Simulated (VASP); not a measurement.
# PtSe2 in VASP: a series of runs

The runs below take PtSe2 through single point, with PBE, LDA.

All numbers are computed with VASP 6.6.1; they aren't measurements. Logs are shortened: lines on timing, memory, paths and dates and some standing lists are left out, and cuts for length are marked.

### Step 1. The cell of the first run

The cell holds a slab with vacuum, 3 atoms: a = 3.703 Å, b = 3.703 Å, c = 30.062 Å, α = 90.00°, β = 90.00°, γ = 120.00°.

### Step 2. Single point, PBE

INCAR

```
PREC     = Accurate       # precision mode
ENCUT    = 520            # plane-wave cutoff, eV
EDIFF    = 1E-7           # SCF threshold, eV
ISMEAR   = 0              # smearing method
SIGMA    = 0.01           # smearing width, eV
LREAL    = F              # projectors in reciprocal space
LASPH    = T              # aspherical terms in the spheres
NELM     = 60             # most SCF steps
ALGO     = Normal         # electronic algorithm
ISIF     = 2              # what is computed and relaxed
LWAVE    = F              # write WAVECAR
LCHARG   = F              # write CHGCAR
LDIPOL   = T            
IDIPOL   = 3            
DIPOL    = 0.5 0.5 0.299
GGA      = PE             # functional
NBANDS   = 18             # bands
```

KPOINTS

```
regular mesh
0
Gamma
  6 6 1
```

POSCAR

```
PtSe2
1.0
    3.7027862523      0.0000000000      0.0000000000
   -1.8513931261      3.2067069593      0.0000000000
    0.0000000000      0.0000000000     30.0620632936
Pt Se
1 2
Direct
    0.0000000000      0.0000000000      0.2993806484
    0.3333333333      0.6666666667      0.3432360092
    0.6666666667      0.3333333333      0.2555252876
```

Potentials or basis: VASP PAW PBE potentials, release 64 (Pt, Se).

Command:

```console
> cat potpaw_PBE.64/Pt/POTCAR potpaw_PBE.64/Se/POTCAR > POTCAR
> mpirun -np 1 vasp_std > vasp.out
```

OUTCAR:

```text
PREC = Accurate
   ENCUT = 520
   EDIFF = 1E-7
   ISMEAR = 0
   LREAL = F
   LASPH = T
   NELM = 60
   ISIF = 2
   GGA = PE

 ion  position               nearest neighbor table
   1  0.000  0.000  0.299-   2 2.51   3 2.51   2 2.51   3 2.51   2 2.51   3 2.51
   2  0.333  0.667  0.343-   1 2.51   1 2.51   1 2.51
   3  0.667  0.333  0.256-   1 2.51   1 2.51   1 2.51

  LATTYP: Found a hexagonal cell.
 ALAT       =     3.7027862523
 C/A-ratio  =     8.1187682046

  Lattice vectors:

 A1 = (   3.7027862523,   0.0000000000,   0.0000000000)
 A2 = (  -1.8513931261,   3.2067069593,   0.0000000000)
 A3 = (   0.0000000000,   0.0000000000,  30.0620632936)

Analysis of symmetry for initial positions (statically):
=====================================================================
 Subroutine PRICEL returns:
 Original cell was already a primitive cell.

 Routine SETGRP: Setting up the symmetry group for a
 hexagonal supercell.

 Subroutine GETGRP returns: Found 12 space group operations
 (whereof  6 operations were pure point group operations)
 out of a pool of 24 trial point group operations.

The static configuration has the point symmetry C_3v.
 The point group associated with its full space group is D_3d.

Analysis of symmetry for dynamics (positions and initial velocities):
=====================================================================
 Subroutine PRICEL returns:
 Original cell was already a primitive cell.

 Routine SETGRP: Setting up the symmetry group for a
 hexagonal supercell.

 Subroutine GETGRP returns: Found 12 space group operations
 (whereof  6 operations were pure point group operations)
 out of a pool of 24 trial point group operations.

The dynamic configuration has the point symmetry C_3v.
 The point group associated with its full space group is D_3d.

 Subroutine INISYM returns: Found 12 space group operations
 (whereof  6 operations are pure point group operations),
 and found     1 'primitive' translations

----------------------------------------------------------------------------------------

                                     Primitive cell

  volume of cell :     356.9494

  direct lattice vectors                    reciprocal lattice vectors
     3.702786252  0.000000000  0.000000000     0.270066899  0.155923197  0.000000000
    -1.851393126  3.206706959  0.000000000     0.000000000  0.311846393  0.000000000
     0.000000000  0.000000000 30.062063294     0.000000000  0.000000000  0.033264516

  length of vectors
     3.702786252  3.702786252 30.062063294     0.311846393  0.311846393  0.033264516

  position of ions in fractional coordinates (direct lattice)
     0.000000000  0.000000000  0.299380648
     0.333333333  0.666666667  0.343236009
     0.666666667  0.333333333  0.255525288

  ion indices of the primitive-cell ions
   primitive index   ion index
                 1           1
                 2           2
                 3           3

----------------------------------------------------------------------------------------

 KPOINTS: regular mesh

Automatic generation of k-mesh.
 Grid dimensions read from file:
 generate k-points for:    6    6    1

 Generating k-lattice:

  Cartesian coordinates                     Fractional coordinates (reciprocal lattice)
     0.045011150  0.025987199  0.000000000     0.166666667  0.000000000  0.000000000
     0.000000000  0.051974399  0.000000000     0.000000000  0.166666667  0.000000000
     0.000000000  0.000000000  0.033264516     0.000000000  0.000000000  1.000000000

  Length of vectors
     0.051974399  0.051974399  0.033264516

  Shift w.r.t. Gamma in fractional coordinates (k-lattice)
     0.000000000  0.000000000  0.000000000

 Subroutine IBZKPT returns following result:
 ===========================================

 Found      7 irreducible k-points:

 Following reciprocal coordinates:
            Coordinates               Weight
  0.000000  0.000000  0.000000      1.000000
  0.166667  0.000000  0.000000      6.000000
  0.333333 -0.000000  0.000000      6.000000
  0.500000 -0.000000  0.000000      3.000000
  0.166667  0.166667  0.000000      6.000000
  0.333333  0.166667  0.000000     12.000000
  0.333333  0.333333  0.000000      2.000000
   k-points           NKPTS =      7   k-points in BZ     NKDIM =      7   number of bands    NBANDS=     18
   number of dos      NEDOS =    301   number of ions     NIONS =      3
   total plane-waves  NPLWV = 175616
   dimension x,y,z NGX =    28 NGY =   28 NGZ =  224
   dimension x,y,z NGXF=    56 NGYF=   56 NGZF=  448
   ions per type =               1   2
   NGX,Y,Z   is equivalent  to a cutoff of  12.57, 12.57, 12.39 a.u.
   NGXF,Y,Z  is equivalent  to a cutoff of  25.14, 25.14, 24.77 a.u.
 SYSTEM =  unknown system
   PREC   = accura    normal or accurate (medium, high low for compatibility)
   ISTART =      0    job   : 0-new  1-cont  2-samecut
   ICHARG =      2    charge: 1-file 2-atom 10-const
   ISPIN  =      1    spin polarized calculation?
   LNONCOLLINEAR =      F non collinear calculations
   LSORBIT =      F    spin-orbit coupling
   LASPH  =      T    aspherical Exc in radial PAW
   ENCUT  =  520.0 eV  38.22 Ry    6.18 a.u.   6.88  6.88 55.90*2*pi/ulx,y,z
   NELM   =     60;   NELMIN=  2; NELMDL= -5     # of ELM steps
   EDIFF  = 0.1E-06   stopping-criterion for ELM
   LREAL  =      F    real-space projection
   EDIFFG = 0.1E-05   stopping-criterion for IOM
   NSW    =      0    number of steps for IOM
   IBRION =     -1    ionic relax: 0-MD 1-quasi-New 2-CG
   NFREE  =      0    steps in history (QN), initial steepest desc. (CG)
   ISIF   =      2    stress and relaxation
   ISYM   =      2    0-nonsym 1-usesym 2-fastsym
   POTIM  = 0.5000    time-step for ionic-motion
   TEBEG  =    0.0;   TEEND  =   0.0 temperature during run
   PSTRESS=    0.0 pullay stress
   NELECT =      22.0000    total number of electrons
   NUPDOWN=      -1.0000    fix difference up-down
   EMIN   =  10.00;   EMAX   =-10.00  energy-range for DOS
   EFERMI =   0.00;   METHOD = LEGACY
   ISMEAR =     0;   SIGMA  =   0.01  broadening in eV -4-tet -1-fermi 0-gaus
   EFERMI_NEDOS =   21; number of points for ismear=-14 and -15
   IALGO  =     38    algorithm
   IMIX   =      4    mixing-type and parameters
     AMIX     =   0.40;   BMIX     =  1.00
     AMIX_MAG =   1.60;   BMIX_MAG =  1.00
  volume/ion in A,a.u.               =     118.98       802.94
  Fermi-wavevector in a.u.,A,eV,Ry     =   0.646666  1.222022  5.689646  0.418177
  Thomas-Fermi vector in A             =   1.714723
   LORBIT       =      0    0 simple, 1 ext, 2 COOP (PROOUT), +10 PAW based schemes
   GGA     = PE    functional components
   LHFCALC =     F    Hartree Fock is set to
   AEXX    =    0.0000 exact exchange contribution
   IVDW    =     0    specifies the selected vdW correction
   LEPSILON=     F    determine dielectric tensor
   LRPA    =     F    only Hartree local field effects (RPA)
 non-spin polarized calculation
 Gauss-broadening in eV      SIGMA  =   0.01
  energy-cutoff  :      520.00
  volume of cell :      356.95
 maximum number of plane-waves:      9674
 NGX is ok and might be reduce to    28
   NGX = 13   NGY = 13   NGZ =111

 dipolmoment           0.000000      0.000000     -0.000003 electrons x Angstroem

 number of electron      22.0000000 magnetization

 dipolmoment           0.000000      0.000000      0.000003 electrons x Angstroem

 Free energy of the ion-electron system (eV)
  ---------------------------------------------------
  ext. energy  EPLUGINS =         0.00000000
  ---------------------------------------------------
  free energy    TOTEN  =       -14.28241267 eV

  energy without entropy =      -14.28241267  energy(sigma->0) =      -14.28241267

 E-fermi :  -3.6672     XC(G=0):  -2.2634

 val. band max:       -3.7732478900   @ k =   0.0000   0.0000   0.0000
 cond. band min:      -2.1278573394   @ k =   0.1667   0.0000   0.0000
 fundamental gap:      1.6453905506
 Fermi energy:        -3.6672339800

 k-point     1 :       0.0000    0.0000    0.0000
  band No.  band energies     occupation
      1     -17.8557      2.00000
      2     -16.0561      2.00000
      3      -8.9462      2.00000
      4      -8.9114      2.00000
      5      -8.9114      2.00000
      6      -6.6769      2.00000
[... 10 lines left out ...]
     17       1.8972      0.00000
     18       2.3236      0.00000

 k-point     2 :       0.1667    0.0000    0.0000
  band No.  band energies     occupation
      1     -17.5618      2.00000
      2     -16.0728      2.00000
      3      -8.9496      2.00000
      4      -8.7457      2.00000
      5      -8.6533      2.00000
      6      -7.1656      2.00000
[... 10 lines left out ...]
     17       2.5572      0.00000
     18       2.6480      0.00000

 k-point     3 :       0.3333   -0.0000    0.0000
  band No.  band energies     occupation
      1     -16.8545      2.00000
      2     -16.1201      2.00000
      3      -9.2099      2.00000
      4      -8.5069      2.00000
      5      -8.4038      2.00000
      6      -7.6926      2.00000
[... 10 lines left out ...]
     17       3.4032      0.00000
     18       3.6090      0.00000

 k-point     4 :       0.5000   -0.0000    0.0000
  band No.  band energies     occupation
      1     -16.3823      2.00000
      2     -16.1745      2.00000
      3      -9.9437      2.00000
      4      -8.4776      2.00000
      5      -7.7865      2.00000
      6      -7.6060      2.00000
[... 10 lines left out ...]
     17       4.4236      0.00000
     18       4.9427      0.00000

 k-point     5 :       0.1667    0.1667    0.0000
  band No.  band energies     occupation
      1     -17.0541      2.00000
      2     -16.1044      2.00000
      3      -8.8370      2.00000
      4      -8.7007      2.00000
      5      -8.3191      2.00000
      6      -7.5456      2.00000
[... 10 lines left out ...]
     17       3.1679      0.00000
     18       3.3935      0.00000

 k-point     6 :       0.3333    0.1667    0.0000
  band No.  band energies     occupation
      1     -16.4150      2.00000
      2     -16.1526      2.00000
      3      -9.4837      2.00000
      4      -8.6425      2.00000
      5      -8.0130      2.00000
      6      -7.4062      2.00000
[... 10 lines left out ...]
     17       4.4301      0.00000
     18       4.7729      0.00000

 k-point     7 :       0.3333    0.3333    0.0000
  band No.  band energies     occupation
      1     -16.1702      2.00000
      2     -16.1702      2.00000
      3      -9.0900      2.00000
      4      -8.7172      2.00000
      5      -8.7172      2.00000
      6      -7.2643      2.00000
[... 10 lines left out ...]
     17       5.0164      0.00000
     18       5.2478      0.00000

------------------------ aborting loop because EDIFF is reached ----------------------------------------

 vacuum level on the upper side and lower side of the slab       (xc-potential included)        -0.007        -0.007

  FORCE on cell =-STRESS in cart. coord.  units (eV):
  Direction    XX          YY          ZZ          XY          YZ          ZX
  --------------------------------------------------------------------------------------
  -------------------------------------------------------------------------------------
  Total        1.2146935      1.2146935      0.4173125      0.0000000      0.0000000     -0.0000000
  in kB        5.4521850      5.4521850      1.8731185      0.0000000      0.0000000     -0.0000000
  external PRESSURE =       4.2591628 kB  Pullay stress =       0.0000000 kB

 VOLUME and BASIS-vectors are now :
 -----------------------------------------------------------------------------
  energy-cutoff  :      520.00
  volume of cell :      356.95
      direct lattice vectors                 reciprocal lattice vectors
     3.702786252  0.000000000  0.000000000     0.270066899  0.155923197  0.000000000
    -1.851393126  3.206706959  0.000000000     0.000000000  0.311846393  0.000000000
     0.000000000  0.000000000 30.062063294     0.000000000  0.000000000  0.033264516

 POSITION                                       TOTAL-FORCE (eV/Angst)
 -----------------------------------------------------------------------------------
      0.00000      0.00000      9.00000         0.000000     -0.000000     -0.000000
     -0.00000      2.13780     10.31838         0.000000     -0.000000      0.163494
      1.85139      1.06890      7.68162        -0.000000      0.000000     -0.163494
 -----------------------------------------------------------------------------------
    total drift:                               -0.000000      0.000000      0.000050

  FREE ENERGIE OF THE ION-ELECTRON SYSTEM (eV)
  ---------------------------------------------------
  free  energy   TOTEN  =       -14.2824126681 eV

  energy  without entropy=      -14.2824126681  energy(sigma->0) =      -14.28241267

 vacuum level on the upper side and lower side of the slab         1.887         1.887
```

It took 2 min on 1 thread of Intel Xeon Platinum 8175M at 2.50GHz (Skylake/Cascade Lake), shared host; peak memory 0.43 GiB.

Results:

* Free energy: -14.2824 eV
* Largest force: 0.163 eV/Å
* Band gap on the k mesh: 1.65 eV, indirect (least direct gap 1.71 eV)

Forces on the atoms (eV/Å):
```
Pt   0.000  0.000  0.000
Se   0.000  0.000  0.163
Se   0.000  0.000 -0.163
```

Caveat: spin-orbit coupling is left out, which moves the levels of the heavy elements.

### Step 3. Single point, PBE

INCAR

```
  ALGO = Normal
  DIPOL = 0.5 0.5 0.299
  EDIFF = 1E-7
  ENCUT = 520
  GGA = PE
  IDIPOL = 3
  ISIF = 2
  ISMEAR = 0
  LASPH = True
  LCHARG = False
  LDIPOL = True
  LREAL = False
  LWAVE = False
  NBANDS = 18
  NELM = 60
  PREC = Accurate
  SIGMA = 0.01
```

KPOINTS

```
k-points
0
Gamma
  12 12 1
```

POSCAR is that of step 2.

Potentials or basis: VASP PAW PBE potentials, release 64 (Pt, Se).

Command:

```console
> cat potpaw_PBE.64/Pt/POTCAR potpaw_PBE.64/Se/POTCAR > POTCAR
> mpirun -np 1 vasp_std > vasp.out
```

Wall time 5.9 min (1 thread of Intel Xeon Platinum 8175M at 2.50GHz (Skylake/Cascade Lake), shared host); peak memory 0.5 GiB.

The run converged. Its results:

```yaml
Free_energy: -14.2839 eV
Largest_force: 0.175 eV/Å
Band_gap_on_the_k_mesh: 1.38 eV, indirect (least direct gap 1.67 eV)
```

Forces on the atoms (eV/Å):
```
Pt   0.000  0.000  0.000
Se   0.000  0.000  0.175
Se   0.000  0.000 -0.175
```

Levels at points of the mesh, in eV from the valence-band top:
| k point | band 9 | band 10 | band 11 | band 12 | band 13 | band 14 |
| --- | --- | --- | --- | --- | --- | --- |
| (0.00, 0.00, 0.00) | -0.67 | 0.00 | 0.00 | 2.99 | 2.99 | 4.52 |
| (0.50, 0.00, 0.00) | -1.98 | -1.82 | -1.47 | 2.42 | 2.72 | 4.68 |

Caveat: spin-orbit coupling is left out, which moves the levels of the heavy elements.

### Step 4. Single point, LDA

INCAR: that of step 3 with these lines changed.

```diff
@@ -4,3 +4,2 @@
   ENCUT = 520
-  GGA = PE
   IDIPOL = 3
@@ -14,3 +13,3 @@
   NBANDS = 18
-  NELM = 60
+  NELM = 100
   PREC = Accurate
```

KPOINTS is that of step 3.

POSCAR is that of step 3.

Potentials or basis: VASP PAW LDA potentials, release 64 (Pt, Se).

Command:

```console
> cat potpaw_LDA.64/Pt/POTCAR potpaw_LDA.64/Se/POTCAR > POTCAR
> mpirun -np 1 vasp_std > vasp.out
```

Wall time 6.3 min (1 thread of Intel Xeon Platinum 8175M at 2.50GHz (Skylake/Cascade Lake), shared host); peak memory 0.39 GiB.

It converged, with:

```
Free energy            : -16.7870 eV
Largest force          : 0.492 eV/Å
Band gap on the k mesh : 1.31 eV, indirect (least direct gap 1.60 eV)
```

Forces in eV/Å, atoms in the order of the input:
```
Pt   0.000  0.000  0.000
Se   0.000  0.000 -0.492
Se   0.000  0.000  0.492
```

Levels at points of the mesh, in eV from the valence-band top:
| k point | band 7 | band 8 | band 9 | band 10 | band 11 | band 12 | band 13 | band 14 | band 15 | band 16 |
| --- | --- | --- | --- | --- | --- | --- | --- | --- | --- | --- |
| (0.00, 0.00, 0.00) | -2.91 | -1.29 | -0.71 | 0.00 | 0.00 | 2.97 | 2.97 | 4.50 | 5.28 | 5.62 |
| (0.50, 0.00, 0.00) | -2.36 | -2.33 | -1.98 | -1.82 | -1.47 | 2.38 | 2.70 | 4.59 | 6.02 | 7.55 |

Caveat: spin-orbit coupling is left out, which moves the levels of the heavy elements.

### Step 5. Summary

```tsv
level	potentials or basis	k mesh	gap on the mesh (eV)	largest force (eV/Å)
PBE	VASP PAW PBE potentials, release 64 (Pt, Se)	6 × 6 × 1	1.65	0.16
PBE	VASP PAW PBE potentials, release 64 (Pt, Se)	12 × 12 × 1	1.38	0.17
LDA	VASP PAW LDA potentials, release 64 (Pt, Se)	12 × 12 × 1	1.31	0.49
```

Alike in all rows: task single point; no spin polarisation; cell as given; cutoff (eV) 520; smearing gaussian 0.01 eV.

Caveats: spin-orbit coupling is left out, which moves the levels of the heavy elements.

Absolute energies hang on the potentials; compare differences alone.
